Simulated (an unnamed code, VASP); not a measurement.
**Ni in VASP and in the unnamed code**

```
Ni
1.0
    -1.44544    1.44544    1.44544
     1.44544   -1.44544    1.44544
     1.44544    1.44544   -1.44544
Ni
1
Direct
  0.00000 0.00000 0.00000
```

Alike in both runs: task single point; functional PBE; k mesh 22 × 22 × 22; occupations gaussian, width 0.1 eV; collinear spin.

|  | VASP | unnamed code |
| --- | --- | --- |
| version | VASP 6.6.1 | unnamed code |
| potentials or method | VASP PAW PBE potentials, release 64 (Ni) | scalar-relativistic, plane waves, PAW |
| plane-wave cutoff (eV) | 520 | 420 |
| valence electrons in the cell | 10 | 18 |

VASP gave:

| Quantity | Value |
| --- | --- |
| gap on the k mesh at the Fermi level (eV) | none |
| pressure (GPa) | -14.4 |
| net moment per atom (μB) | 0.59 |
| size of the moment on the site where the two differ most (μB) | 0.61 |

Task: Estimate the unnamed code's values.

Result: gap on the k mesh at the Fermi level (eV): none; pressure (GPa): -14.5; net moment per atom (μB): 0.60; size of the moment on the site where the two differ most (μB): 0.64.

Site moments also hang on the region over which each program counts them. A gap of «none» marks a metal or a gap that the smearing closes. VASP's potentials hold 10 valence electrons a cell and the unnamed code's 18, so a difference there can come from the potentials and not from the codes.

Run times:

|  | VASP | unnamed code |
| --- | --- | --- |
| wall time | not given | 10 s |
| run on | 1 core | 1 thread |
| processor | Intel Xeon 6975P-C (Granite Rapids) | Arm Neoverse V2 |
| launch command | `mpirun -np 1 vasp_std > vasp.out` | `dft run input.yaml --threads 1 --pin off --max-ram 2560MiB --backend cpu --events-out ev --progress --plain --runs-dir out` |

Each time is that of a single run on a host shared with other jobs, which can slow it. A time includes anything else that the run computed. The unnamed code was a development build.
